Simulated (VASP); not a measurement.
Here is a VASP 6.6.1 calculation.

POSCAR

```
PbSe
1.0
    2.1377037839     -5.9967639064      0.0000000000
    2.1377037839      5.9967639064      0.0000000000
    0.0000000000      0.0000000000      4.4334889037
Pb Se
2 2
Direct
    0.6284359950      0.3715640050      0.7500000000
    0.3715640050      0.6284359950      0.2500000000
    0.8626836362      0.1373163638      0.7500000000
    0.1373163638      0.8626836362      0.2500000000
```

INCAR.step1

```
SYSTEM = PbSe
PREC     = Accurate       ! precision mode
ENCUT    = 520            ! plane-wave cutoff, eV
EDIFF    = 1E-5           ! SCF threshold, eV
ISMEAR   = 0              ! smearing method
SIGMA    = 0.01           ! smearing width, eV
LREAL    = .FALSE.        ! projectors in reciprocal space
LASPH    = .TRUE.         ! aspherical terms in the spheres
NELM     = 100            ! most SCF steps
ALGO     = Normal         ! electronic algorithm
ISIF     = 2              ! what is computed and relaxed
LWAVE    = .TRUE.         ! write WAVECAR
NBANDS   = 28             ! bands
GGA      = PE             ! functional
KPAR     = 4
```

INCAR.step2

```
SYSTEM = PbSe
PREC     = Accurate       ! precision mode
ENCUT    = 520            ! plane-wave cutoff, eV
EDIFF    = 1E-6           ! SCF threshold, eV
ISMEAR   = 0              ! smearing method
SIGMA    = 0.01           ! smearing width, eV
LREAL    = .FALSE.        ! projectors in reciprocal space
LASPH    = .TRUE.         ! aspherical terms in the spheres
NELM     = 100            ! most SCF steps
ALGO     = Normal         ! electronic algorithm
ISIF     = 2              ! what is computed and relaxed
LWAVE    = .FALSE.        ! write WAVECAR
LCHARG   = .TRUE.         ! write CHGCAR
GGA      = PE             ! functional
LHFCALC  = .TRUE.         ! exact exchange
AEXX     = 1.0            ! exact-exchange fraction
HFSCREEN = 0.5            ! screening, 1/A
PRECFOCK = Normal       
LVHAR    = .TRUE.       
NBANDS   = 28             ! bands
ISTART   = 1            
ALDAC    = 1.0          
AGGAC    = 1.0          
KPAR     = 4
```

The input KPOINTS:

```
Automatic mesh
0
G
  4 4 4
  0 0 0
```

Potentials or basis: VASP PAW PBE potentials, release 64 (Pb_d, Se).

Run with:

```sh
$ cat potpaw_PBE.64/Pb_d/POTCAR potpaw_PBE.64/Se/POTCAR > POTCAR
$ cp INCAR.step1 INCAR
$ mpirun -np 4 vasp_std > vasp.out
$ cp INCAR.step2 INCAR
$ mpirun -np 4 vasp_std > vasp.out
```

Task: Predict the pressure.

Result: -1.7 GPa.

Task: Estimate the band gap on the k mesh.

Result: 2.01 eV (least direct gap 2.41 eV).

Forces on the atoms (eV/Å):
```
Pb   0.000 -0.318  0.000
Pb   0.000  0.318  0.000
Se   0.000  0.394  0.000
Se   0.000 -0.394  0.000
```

Caveat: the PAW data sets were made with another functional, which shifts forces and pressure a little; spin-orbit coupling is left out, which moves the levels of the heavy elements. A k mesh can miss the band edges.

The VASP run behind this (4 atoms in its input) needed 62 min of wall time on 4 MPI ranks of Intel Xeon Platinum 8488C (Sapphire Rapids). The host was shared with other jobs, which can slow a run.
